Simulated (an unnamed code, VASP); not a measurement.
Ta2N: VASP beside the unnamed code

INCAR

```
PREC     = Accurate       # precision mode
ENCUT    = 600            # plane-wave cutoff, eV
EDIFF    = 1E-7           # SCF threshold, eV
ISMEAR   = 0              # smearing method
SIGMA    = 0.1            # smearing width, eV
LREAL    = F              # projectors in reciprocal space
LASPH    = T              # aspherical terms in the spheres
NELM     = 100            # most SCF steps
ALGO     = Normal         # electronic algorithm
ISIF     = 3              # what is computed and relaxed
LWAVE    = F              # write WAVECAR
LCHARG   = F              # write CHGCAR
IBRION   = 2              # ionic algorithm
NSW      = 100            # ionic steps
EDIFFG   = -0.05          # ionic threshold
```

Contents of KPOINTS:

```
regular mesh
0
Gamma
  9 9 4
```

The input POSCAR:

```
Ta2N
1.0
    3.1128615100      0.0000000000      0.0000000000
   -1.5564307500      2.6958171400      0.0000000000
    0.0000000000      0.0000000000      4.8698410000
Ta N
2 1
Direct
    0.6666666700      0.3333333300      0.7452890000
    0.3333333300      0.6666666700      0.2547110000
    0.0000000000      0.0000000000      0.0000000000
```

Input for the unnamed code:

```yaml
crystal:
  lattice:
    - [3.11286151, 0.0, 0.0]
    - [-1.55643075, 2.69581714, 0.0]
    - [0.0, 0.0, 4.869841]
  atoms:
    - { symbol: Ta, position: [0.66666667, 0.33333333, 0.745289] }
    - { symbol: Ta, position: [0.33333333, 0.66666667, 0.254711] }
    - { symbol: "N", position: [0.0, 0.0, 0.0] }
basis:
  ecutwfc: 420
kpoints:
  mp_grid: { grid: [9, 9, 4] }
hamiltonian:
  xc: lda
  pseudopotentials: { kind: paw, paw: { folder: soft_1 } }
scf:
  occupations: { method: gaussian, width: 0.1 }
output:
  forces: true
  stress: true
  eigenvalues: true
relax:
  adjacent_minimum: "off"
  f_tol: 0.05
  max_steps: 80
  cell: { stress_tol: 0.5 }
```

Alike in both runs: task relaxation of cell and atoms; functional LDA; k mesh 9 × 9 × 4; occupations gaussian, width 0.1 eV; no spin polarisation.

|  | VASP | unnamed code |
| --- | --- | --- |
| version | VASP 6.6.1 | unnamed code |
| potentials or method | VASP PAW LDA potentials, release 64 (Ta_pv, N) | scalar-relativistic, plane waves, PAW |
| plane-wave cutoff (eV) | 600 | 420 |
| valence electrons in the cell | 27 | 31 |

The unnamed code gave:

| Quantity | Value |
| --- | --- |
| gap on the k mesh at the Fermi level, each at its own relaxed structure (eV) | none |
| relaxed volume (Å³/atom) | 12.98 |
| relaxed length of the cell vector where the two differ most in proportion (Å) | 4.777 |

**Question.** What did VASP give for the same quantities?

**Answer.** gap on the k mesh at the Fermi level, each at its own relaxed structure (eV): none; relaxed volume (Å³/atom): 13.02; relaxed length of the cell vector where the two differ most in proportion (Å): 4.786.

The unnamed code warns that its potentials were made for another functional, while VASP's fit it. LDA's correlation is that of Perdew and Zunger in VASP and of Perdew and Wang (1992) in the unnamed code. A gap of «none» marks a metal or a gap that the smearing closes. VASP's potentials hold 27 valence electrons a cell and the unnamed code's 31, so a difference there can come from the potentials and not from the codes.

Neither program's run includes spin-orbit coupling.

How long it took:

- unnamed code: 3.8 s of wall time on 4 threads of an Arm Neoverse V1, started by `dft run input.yaml --threads 4 --pin off --max-ram 10240MiB --backend cpu --events-out ev --progress --plain --runs-dir out`.

Each run was timed once on a shared host, so it is rough. The unnamed code's time covers its whole relaxation, of 6 steps. The unnamed code was a development build. These times show the scale of the cost.
